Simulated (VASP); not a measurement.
TiH: single point with PBE

TiH:

```
CELL_PARAMETERS angstrom
2.50004 0.00000 0.00000
0.00000 2.50004 0.00000
0.00000 0.00000 2.50004
ATOMIC_POSITIONS crystal
Ti 0.00000 0.00000 0.00000
H 0.50000 0.50000 0.50000
```

```
Program             : VASP 6.6.1
Task                : single point
Functional          : PBE
Potentials or basis : VASP PAW PBE potentials, release 64 (Ti_sv, H)
Cutoff              : 500 eV
k mesh              : 18 × 18 × 18
Occupations         : gaussian, width 0.1 eV
Spin                : no spin polarisation
```

| Quantity | Value |
| --- | --- |
| Pressure | 29.7 GPa |
| Band gap on the k mesh | zero (an odd number of electrons rules out a gap without spin polarisation) |

Levels at points of the mesh, in eV from the Fermi level:
| k point | band 5 | band 6 | band 7 | band 8 | band 9 | band 10 |
| --- | --- | --- | --- | --- | --- | --- |
| (0.00, 0.00, 0.00) | -10.31 | -1.90 | -1.90 | 4.61 | 4.61 | 4.61 |
| (0.50, 0.00, 0.00) | -6.13 | -2.79 | -0.92 | 1.98 | 1.98 | 4.85 |
| (0.50, 0.50, 0.00) | -7.35 | -0.29 | 2.69 | 2.69 | 4.55 | 4.55 |
| (0.50, 0.50, 0.50) | -2.46 | -2.46 | -2.46 | -2.03 | 6.23 | 6.23 |

It took 27 s on 1 thread of Intel(R) Xeon(R) Processor (Emerald Rapids), with other jobs on the host, peak memory 0.16 GiB.

Caveat: the cell stands under pressure; an odd number of electrons without spin polarisation forces a metal; a magnetic or distorted state may lie lower.
